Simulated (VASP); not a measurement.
# MnAl3 (Fm-3m) in VASP: settings compared, part 2 of 2

VASP 6.6.1. Earlier steps stand in the parts before.

### 4 Relaxation of cell and atoms, PBEsol

The input, INCAR:

```
SYSTEM = MnAl3
PREC = Accurate ; ENCUT = 600
EDIFF = 1E-6 ; ISMEAR = 0
SIGMA = 0.1 ; LREAL = .False.
LASPH = .True. ; NELM = 80
ALGO = Normal ; ISIF = 3
LWAVE = .False. ; LCHARG = .False.
GGA = PS ; IBRION = 2
NSW = 80 ; EDIFFG = -0.01
```

The input, KPOINTS:

```
regular mesh
0
Gamma
  12 12 12
  0 0 0
```

The input, POSCAR:

```
MnAl3
1.0
    0.0000000000      3.0078250317      3.0078250317
    3.0078250317      0.0000000000      3.0078250317
    3.0078250317      3.0078250317      0.0000000000
Al Mn
3 1
Direct
    0.2500000000      0.2500000000      0.2500000000
    0.7500000000      0.7500000000      0.7500000000
    0.5000000000      0.5000000000      0.5000000000
    0.0000000000      0.0000000000      0.0000000000
```

Potentials or basis: VASP PAW PBE potentials, release 64 (Al, Mn_pv).

The run is started by

```
cat potpaw_PBE.64/Al/POTCAR potpaw_PBE.64/Mn_pv/POTCAR > POTCAR
mpirun -np 1 vasp_std > vasp.out
```

OUTCAR:

```text
SYSTEM = MnAl3
   PREC = Accurate
   ENCUT = 600
   EDIFF = 1E-6
   ISMEAR = 0
   LREAL = .False.
   LASPH = .True.
   NELM = 80
   ISIF = 3
   GGA = PS
   IBRION = 2
   NSW = 80
   EDIFFG = -0.01

 ion  position               nearest neighbor table
   1  0.250  0.250  0.250-   3 2.60   4 2.60   4 2.60   4 2.60   4 2.60   3 2.60   3 2.60   3 2.60
                             2 3.01   2 3.01   2 3.01   2 3.01   2 3.01   2 3.01
   2  0.750  0.750  0.750-   3 2.60   4 2.60   3 2.60   3 2.60   3 2.60   4 2.60   4 2.60   4 2.60
                             1 3.01   1 3.01   1 3.01   1 3.01   1 3.01   1 3.01
   3  0.500  0.500  0.500-   1 2.60   2 2.60   1 2.60   1 2.60   1 2.60   2 2.60   2 2.60   2 2.60
                             4 3.01   4 3.01   4 3.01   4 3.01   4 3.01   4 3.01
   4  0.000  0.000  0.000-   1 2.60   2 2.60   2 2.60   2 2.60   2 2.60   1 2.60   1 2.60   1 2.60
                             3 3.01   3 3.01   3 3.01   3 3.01   3 3.01   3 3.01

  LATTYP: Found a face centered cubic cell.
 ALAT       =     6.0156500634

  Lattice vectors:

 A1 = (   0.0000000000,   3.0078250317,   3.0078250317)
 A2 = (   3.0078250317,   0.0000000000,   3.0078250317)
 A3 = (   3.0078250317,   3.0078250317,   0.0000000000)

Analysis of symmetry for initial positions (statically):
=====================================================================
 Subroutine PRICEL returns:
 Original cell was already a primitive cell.

 Routine SETGRP: Setting up the symmetry group for a
 face centered cubic supercell.

 Subroutine GETGRP returns: Found 48 space group operations
 (whereof 48 operations were pure point group operations)
 out of a pool of 48 trial point group operations.
[... 251 lines left out ...]
  free energy    TOTEN  =       -21.59286370 eV

  energy without entropy =      -21.57046910  energy(sigma->0) =      -21.58166640

 E-fermi :   9.4478     XC(G=0): -11.4694

 val. band max:        9.4445551193   @ k =   0.2500   0.2500   0.0000
 cond. band min:       9.4544813148   @ k =  -0.4167   0.1667   0.0833
 fundamental gap:      0.0099261955
 Fermi energy:         9.4477982097

 k-point     1 :       0.0000    0.0000    0.0000
  band No.  band energies     occupation
      1     -37.5970      2.00000
      2     -37.5970      2.00000
      3     -37.5970      2.00000
      4      -1.9547      2.00000
      5       6.8480      2.00000
      6       6.8480      2.00000
      7       6.8480      2.00000
      8       8.4454      2.00000
      9       8.4454      2.00000
     10       9.4902      0.54892
     11       9.4902      0.54892
     12       9.4902      0.54892
     13      11.6378      0.00000
     14      12.7446      0.00000
[... 401 lines left out ...]
      2     -37.5976      2.00000
      3     -37.5974      2.00000
      4       0.9361      2.00000
      5       1.8182      2.00000
      6       5.0941      2.00000
      7       6.3035      2.00000
      8       7.6275      2.00000
      9       8.4983      2.00000
     10       8.9276      2.00000
     11       9.3933      1.55908
     12       9.5676      0.09028
     13      10.3686      0.00000
     14      12.3165      0.00000
     15      12.5417      0.00000

 [... further k-points ...]

------------------------ aborting loop because EDIFF is reached ----------------------------------------

  FORCE on cell =-STRESS in cart. coord.  units (eV):
  Direction    XX          YY          ZZ          XY          YZ          ZX
  --------------------------------------------------------------------------------------
  -------------------------------------------------------------------------------------
  Total       -0.0030484     -0.0030484     -0.0030484      0.0000000     -0.0000000     -0.0000000
  in kB       -0.0908883     -0.0908883     -0.0908883      0.0000000     -0.0000000     -0.0000000
  external PRESSURE =      -0.0908883 kB  Pullay stress =       0.0000000 kB
[... 19 lines left out ...]
  FREE ENERGIE OF THE ION-ELECTRON SYSTEM (eV)
  ---------------------------------------------------
  free  energy   TOTEN  =       -21.5928636992 eV

  energy  without entropy=      -21.5704691002  energy(sigma->0) =      -21.58166640

 reached required accuracy - stopping structural energy minimisation
```

CONTCAR:

```text
MnAl3
   1.00000000000000
     0.0000000000000000    2.9951123223798053    2.9951123223798053
     2.9951123223798053    0.0000000000000000    2.9951123223798053
     2.9951123223798053    2.9951123223798053   -0.0000000000000000
  Al              Mn
     3     1
Direct
     0.2500000000000000    0.2500000000000000    0.2500000000000000
     0.7500000000000000    0.7500000000000000    0.7500000000000000
     0.5000000000000000    0.5000000000000000    0.5000000000000000
     0.0000000000000000    0.0000000000000000    0.0000000000000000

  0.00000000E+00  0.00000000E+00  0.00000000E+00
  0.00000000E+00  0.00000000E+00  0.00000000E+00
  0.00000000E+00  0.00000000E+00  0.00000000E+00
  0.00000000E+00  0.00000000E+00  0.00000000E+00
```

Wall time 60 s (1 thread of Intel Xeon 6975P-C (Granite Rapids), shared host); peak memory 0.26 GiB.

Results:

| Quantity | Value |
| --- | --- |
| Free energy | -21.5929 eV |
| Relaxed volume | 13.43 Å³/atom |
| Relaxed cell | a = 4.236 Å, b = 4.236 Å, c = 4.236 Å, α = 60.00°, β = 60.00°, γ = 60.00° |
| Space group after relaxing (to 0.1 Å) | Fm-3m (No. 225) |
| Energy gained by relaxing | 0.9 meV/atom |
| Ionic steps | 3 |
| Pressure after relaxing | 0.0 GPa |
| Band gap on the k mesh | zero (bands 11 and 12 overlap by 1.24 eV) |

The path:
```
step  energy change (eV)  largest force (eV/Å)  pressure (GPa)  volume (Å³)
   1              0.0000                0.0000           -1.64        54.42
   2             -0.0023                0.0000            1.08        53.33
   3             -0.0036                0.0000           -0.01        53.74
```

Final structure:
```
Al Mn
1.0
     0.00000    2.99511    2.99511
     2.99511    0.00000    2.99511
     2.99511    2.99511    0.00000
Al Mn
3 1
Direct
  0.25000 0.25000 0.25000
  0.75000 0.75000 0.75000
  0.50000 0.50000 0.50000
  0.00000 0.00000 0.00000
```

Caveat: the PAW data sets were made with another functional, which shifts forces and pressure a little; the run has no spin polarisation.

### 5 Single point, PBEsol, collinear spin, ferromagnetic start

The input, INCAR:

```
SYSTEM = MnAl3
  ALGO = Normal
  EDIFF = 1E-6
  ENCUT = 520
  GGA = PS
  ISIF = 2
  ISMEAR = 0
  ISPIN = 2
  LASPH = .TRUE.
  LCHARG = .FALSE.
  LMAXMIX = 4
  LORBIT = 11
  LREAL = .FALSE.
  LWAVE = .FALSE.
  MAGMOM = 0 0 0 1.34
  NBANDS = 23
  NELM = 150
  PREC = Accurate
  SIGMA = 0.1
```

The input, KPOINTS:

```
k-points
0
G
  12 12 12
  0 0 0
```

POSCAR is that of step 4.

The run is started by

```
cat potpaw_PBE.64/Al/POTCAR potpaw_PBE.64/Mn_pv/POTCAR > POTCAR
mpirun -np 1 vasp_std > vasp.out
```

Run time: 64 s. Hardware: 1 thread of Intel Xeon 6975P-C (Granite Rapids), shared host; peak memory 0.29 GiB.

It converged, with:

- Free energy: -21.6398 eV
- Pressure: 0.2 GPa
- Net moment: 1.38 μB per cell
- Site moments: Al -0.02; Mn +1.37 μB
- Valence electrons inside the program's atomic spheres: Al 0.81, 0.80 (each value once); Mn 11.86

Levels at points of the mesh, in eV from the Fermi level:
Spin up:
| k point | band 9 | band 10 | band 11 | band 12 | band 13 | band 14 | band 15 | band 16 |
| --- | --- | --- | --- | --- | --- | --- | --- | --- |
| (0.00, 0.00, 0.00) | -1.69 | -0.08 | -0.08 | -0.08 | 2.00 | 2.78 | 2.78 | 2.78 |
| (0.50, 0.00, 0.00) | -1.26 | -1.26 | -0.50 | -0.50 | -0.02 | 1.67 | 1.67 | 3.99 |
| (0.50, 0.50, 0.00) | -2.41 | -1.16 | -1.16 | -1.16 | 0.54 | 1.64 | 6.97 | 6.97 |
Spin down:
```
           k point  band 7  band 8  band 9  band 10  band 11  band 12  band 13  band 14
(0.00, 0.00, 0.00)   -2.51   -0.64   -0.64    -0.05    -0.05    -0.05     1.95     3.42
(0.50, 0.00, 0.00)   -2.96   -0.63   -0.41    -0.41    -0.21    -0.21    -0.07     2.57
(0.50, 0.50, 0.00)   -3.86   -3.86   -2.00    -0.15    -0.15     0.10     1.70     2.55
```

Caveat: the PAW data sets were made with another functional, which shifts forces and pressure a little.

### 6 Single point, PBEsol, collinear spin, ferromagnetic start

The input, INCAR:

```
PREC = Accurate ; ENCUT = 520
EDIFF = 1E-7 ; ISMEAR = 0
SIGMA = 0.1 ; LREAL = False
LASPH = True ; NELM = 150
ALGO = Normal ; ISIF = 2
LWAVE = False ; LCHARG = True
ISPIN = 2 ; MAGMOM = 0 0 0 4
LORBIT = 11 ; LMAXMIX = 4
GGA = PS ; LELF = True
LVHAR = True ; NBANDS = 23
```

The input, KPOINTS:

```
regular mesh
0
Gamma
  12 12 12
```

POSCAR is that of step 5.

Potentials or basis: VASP PAW PBE potentials, release 64 (Al, Mn_pv).

The run is started by

```
cat potpaw_PBE.64/Al/POTCAR potpaw_PBE.64/Mn_pv/POTCAR > POTCAR
mpirun -np 1 vasp_std > vasp.out
```

It took 71 s on 1 thread of Intel Xeon 6975P-C (Granite Rapids), shared host; peak memory 0.29 GiB.

Results (log left out):

```yaml
Free_energy: -21.6398 eV
Pressure: 0.1 GPa
Net_moment: 1.38 μB per cell
Site_moments: Al -0.02; Mn +1.37 μB
Valence_electrons_inside_the_program's_atomic_spheres: Al 0.81, 0.80 (each value once); Mn 11.86
```

Levels at points of the mesh, in eV from the Fermi level:
Spin up:
| k point | band 9 | band 10 | band 11 | band 12 | band 13 | band 14 | band 15 | band 16 |
| --- | --- | --- | --- | --- | --- | --- | --- | --- |
| (0.00, 0.00, 0.00) | -1.69 | -0.08 | -0.08 | -0.08 | 2.00 | 2.78 | 2.78 | 2.78 |
| (0.50, 0.00, 0.00) | -1.26 | -1.26 | -0.50 | -0.50 | -0.02 | 1.67 | 1.67 | 3.99 |
| (0.50, 0.50, 0.00) | -2.41 | -1.16 | -1.16 | -1.16 | 0.54 | 1.64 | 6.97 | 6.97 |
Spin down:
| k point | band 7 | band 8 | band 9 | band 10 | band 11 | band 12 | band 13 | band 14 |
| --- | --- | --- | --- | --- | --- | --- | --- | --- |
| (0.00, 0.00, 0.00) | -2.51 | -0.64 | -0.64 | -0.05 | -0.05 | -0.05 | 1.95 | 3.42 |
| (0.50, 0.00, 0.00) | -2.96 | -0.63 | -0.41 | -0.41 | -0.21 | -0.21 | -0.07 | 2.57 |
| (0.50, 0.50, 0.00) | -3.86 | -3.86 | -2.00 | -0.15 | -0.15 | 0.10 | 1.70 | 2.55 |

Caveat: the PAW data sets were made with another functional, which shifts forces and pressure a little.

### 7 Overview

```tsv
task	level	spin	cell	cutoff (eV)	gap on the mesh (eV)	pressure (GPa)
single point	PBEsol	off	as given	520	none	-1.7
single point	r2SCAN	off	as given	520	none	-2.3
relaxation of cell and atoms	PBEsol	off	relaxed	600	none	0.0
single point	PBEsol	collinear, ferromagnetic start	as given	520	none	0.1
```

Alike in all rows: potentials or basis VASP PAW PBE potentials, release 64 (Al, Mn_pv); k mesh 12 × 12 × 12; smearing gaussian 0.1 eV.

The pressure there spans -2.3 GPa (r2SCAN) to 0.1 GPa (PBEsol); a positive pressure means that this level wants a larger cell, a negative one a smaller.

Caveats: the PAW data sets were made with another functional, which shifts forces and pressure a little.

Total energies depend on the potentials used, so only differences within one code and one set of settings carry meaning.
